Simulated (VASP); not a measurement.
Here is a VASP 6.6.1 calculation.

File INCAR:

```
PREC     = Accurate       # precision mode
ENCUT    = 600            # plane-wave cutoff, eV
EDIFF    = 1E-6           # SCF threshold, eV
ISMEAR   = 0              # smearing method
SIGMA    = 0.018000000000000002 # smearing width, eV
LREAL    = False          # projectors in reciprocal space
LASPH    = True           # aspherical terms in the spheres
NELM     = 120            # most SCF steps
ALGO     = Normal         # electronic algorithm
ISIF     = 2              # what is computed and relaxed
LWAVE    = False          # write WAVECAR
LCHARG   = False          # write CHGCAR
GGA      = PE             # functional
NBANDS   = 14             # bands
GGA_COMPAT= False
```

Contents of KPOINTS:

```
regular mesh
0
Gamma
  11 6 10
```

The input POSCAR:

```
HfC
1.0
    2.4394258800      0.0000000000      0.0000000000
    0.0000000000      4.6949966100      0.0000000000
    0.0000000000      0.0000000000      2.5622747300
Hf C
1 1
Direct
    0.0000000000      0.0000000000      0.0000000000
    0.0000000000      0.5000000000      0.7500000000
```

Potentials or basis: VASP PAW PBE potentials, release 64 (Hf_pv, C).

Command:

```sh
$ cat potpaw_PBE.64/Hf_pv/POTCAR potpaw_PBE.64/C/POTCAR > POTCAR
$ mpirun -np 1 vasp_std > vasp.out
```

Estimate the largest force.

0.126 eV/Å.

Estimate the band gap on the k mesh.

zero (bands 7 and 8 overlap by 1.67 eV).

Predict the pressure.

10.6 GPa.

Forces in eV/Å, atoms in the order of the input:
```
Hf   0.000  0.000  0.126
C    0.000  0.000 -0.126
```

Caveat: the stress differs along the axes, from -50 to 55 GPa; spin-orbit coupling is left out, which moves the levels of the heavy elements.

The PBE single point behind this (2 atoms in its input) needed 2.2 min of wall time on one MPI rank of Intel Xeon (Emerald Rapids). The host was shared with other jobs.
